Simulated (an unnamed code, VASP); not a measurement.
**One calculation of HfN, two programs**

File POSCAR:

```
HfN
1.0
    3.2000541873      0.0000000000      0.0000000000
    0.0000000000      3.2000541873      0.0000000000
    0.0000000000      0.0000000000     15.7053000000
Hf N
3 3
Direct
    0.2500000000      0.2500000000      0.3641500410
    0.7500000000      0.7500000000      0.5000000035
    0.2500000000      0.2500000000      0.6358498133
    0.7500000000      0.7500000000      0.3502010577
    0.2500000000      0.2500000000      0.4999999391
    0.7500000000      0.7500000000      0.6497989423
```

The input INCAR.step1:

```
SYSTEM = HfN
PREC = Accurate
ENCUT = 520
ISMEAR = -1
SIGMA = 0.1
LREAL = .False.
LASPH = .True.
NELM = 100
LDIPOL = .True.
IDIPOL = 3
DIPOL = 0.5 0.5 0.500
NBANDS = 32
GGA = PE
ALGO = Normal
EDIFF = 1E-4
LWAVE = .True.
LCHARG = .False.
```

File INCAR.step2:

```
SYSTEM = HfN
PREC = Accurate
ENCUT = 520
EDIFF = 1E-6
ISMEAR = -1
SIGMA = 0.1
LREAL = .False.
LASPH = .True.
NELM = 100
ALGO = Normal
ISIF = 2
LWAVE = .False.
LCHARG = .True.
LDIPOL = .True.
IDIPOL = 3
DIPOL = 0.5 0.5 0.500
METAGGA = R2SCAN
LMIXTAU = .True.
LELF = .True.
LVHAR = .True.
LVACPOTAV = .True.
NBANDS = 32
ISTART = 1
```

The input KPOINTS:

```
Automatic mesh
0
Gamma
  13 13 1
  0 0 0
```

Input for the unnamed code:

```yaml
crystal:
  lattice:
    - [3.2000541873, 0.0, 0.0]
    - [0.0, 3.2000541873, 0.0]
    - [0.0, 0.0, 15.7053]
  atoms:
    - { symbol: Hf, position: [0.25, 0.25, 0.364150041] }
    - { symbol: "N", position: [0.75, 0.75, 0.3502010577] }
    - { symbol: Hf, position: [0.75, 0.75, 0.5000000035] }
    - { symbol: "N", position: [0.25, 0.25, 0.4999999391] }
    - { symbol: Hf, position: [0.25, 0.25, 0.6358498133] }
    - { symbol: "N", position: [0.75, 0.75, 0.6497989423] }
kpoints:
  mp_grid: { grid: [13, 13, 1] }
scf:
  occupations: { method: fermi_dirac, width: 0.1 }
hamiltonian:
  xc: r2scan
  pseudopotentials: { kind: paw }
output:
  forces: true
  stress: true
  eigenvalues: true
efield:
  axis: 3
  amplitude: 0
  dipole_correction: true
```

Alike in both runs: task single point; functional r2SCAN; k mesh 13 × 13 × 1; occupations fermi-dirac, width 0.1 eV; no spin polarisation.

```csv
,VASP,unnamed code
version,VASP 6.6.1,unnamed code
potentials or method,"VASP PAW PBE potentials, release 64 (Hf_pv, N)","PAW with the unnamed code's default frozen-core files, scalar-relativistic"
plane-wave cutoff (eV),520,500
valence electrons in the cell,45,93
```

The unnamed code gave:

```
rms of the force components (eV/Å) : 0.004
```

Question: Estimate VASP's values.

Answer: rms of the force components (eV/Å): 0.035.

VASP's potentials were made for PBE, not for r2SCAN. The functional is the same, so the differences come from potentials, cutoffs and numerics. VASP's potentials hold 45 valence electrons a cell and the unnamed code's 93, so a difference there can come from the potentials and not from the codes. The unnamed code's warnings: vacuum density over bound.

Neither program's run includes spin-orbit coupling.

Run times:

|  | unnamed code | VASP |
| --- | --- | --- |
| wall time | 31 s | not given |
| run on | 2 threads | 1 core |
| processor | Intel Xeon Platinum 8259CL (Skylake/Cascade Lake) | Intel Xeon 6975P-C (Granite Rapids) |
| launch command | `dft run input.yaml --threads 2 --pin off --max-ram 4096MiB --backend cpu --events-out ev --progress --plain --runs-dir out` | `mpirun -np 1 vasp_std > vasp.out` |

Each run was timed once on a host shared with other jobs, which can slow it. A run may also have computed things that aren't shown. The unnamed code was a development build. These times show the scale of the cost.
